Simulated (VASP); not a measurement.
A run of VASP 6.6.1 is set up as follows.

Contents of INCAR:

```
SYSTEM = SnF3
PREC = Accurate ; ENCUT = 520
EDIFF = 1E-7 ; ISMEAR = -1
SIGMA = 0.1896 ; LREAL = Auto
LASPH = .True. ; NELM = 100
ALGO = Normal ; ISIF = 2
LWAVE = .False. ; LCHARG = .True.
GGA = CA ; LELF = .True.
LVHAR = .True. ; NBANDS = 84
```

File KPOINTS:

```
Automatic mesh
0
Gamma
  2 2 1
  0.5 0.5 0
```

The input POSCAR:

```
SnF3
1.0
    4.2686129557      0.0000000000     -4.2686129557
   -4.2686129557      0.0000000000     -4.2686129557
    0.0000000000      8.5372259114      0.0000000000
Sn F
4 12
Direct
    0.5045482039      0.4926117739      0.5012385808
   -0.0347684369     -0.0218935286      0.0052046180
    0.4947884762      0.5158051392     -0.0107383828
    0.0045168068      0.0078227987      0.5174488816
    0.2381723315      0.7107759667      0.0218402326
    0.7992969931      0.2399893152      0.5426972471
    0.5367708489      0.5293625877      0.7668055253
   -0.0664679611      0.0807815100      0.2846846300
    0.7507426963      0.3115731067      0.0568640218
    0.2570521177      0.7921317850      0.4511408085
    0.4063311708      0.5435525601      0.2290809708
    0.0301745558      0.0448563742      0.7501387531
    0.8017995624      0.6840559288     -0.0182811140
    0.3021462741      0.1603995272      0.4886727894
    0.2702902587      0.2494926364     -0.0364915961
    0.7881607058      0.7402383474      0.5176927548
```

Potentials or basis: VASP PAW LDA potentials, release 64 (Sn_d, F).

Run with:

```console
$ cat potpaw_LDA.64/Sn_d/POTCAR potpaw_LDA.64/F/POTCAR > POTCAR
$ mpirun -np 1 vasp_std > vasp.out
```

Estimate the band gap on the k mesh.

2.31 eV, indirect (least direct gap 2.36 eV).

What does it give for the largest force?

4.180 eV/Å.

Estimate the pressure.

-2.3 GPa.

Stress tensor (GPa, compression positive):
```
-1.48  0.64  2.31
 0.64 -2.55 -0.49
 2.31 -0.49 -2.89
```

Caveat: the k points lie up to 0.74 Å⁻¹ apart; spin-orbit coupling is left out, which moves the levels of the heavy elements; forces of over 1 eV/Å act on the atoms, so gaps and moduli don't describe the material at rest. A k mesh can miss the band edges.

Cost: the LDA single point behind this (16 atoms in its input) took 64 s of wall time on one MPI rank of Intel Xeon 6975P-C (Granite Rapids). The host was shared with other jobs, which can slow a run.
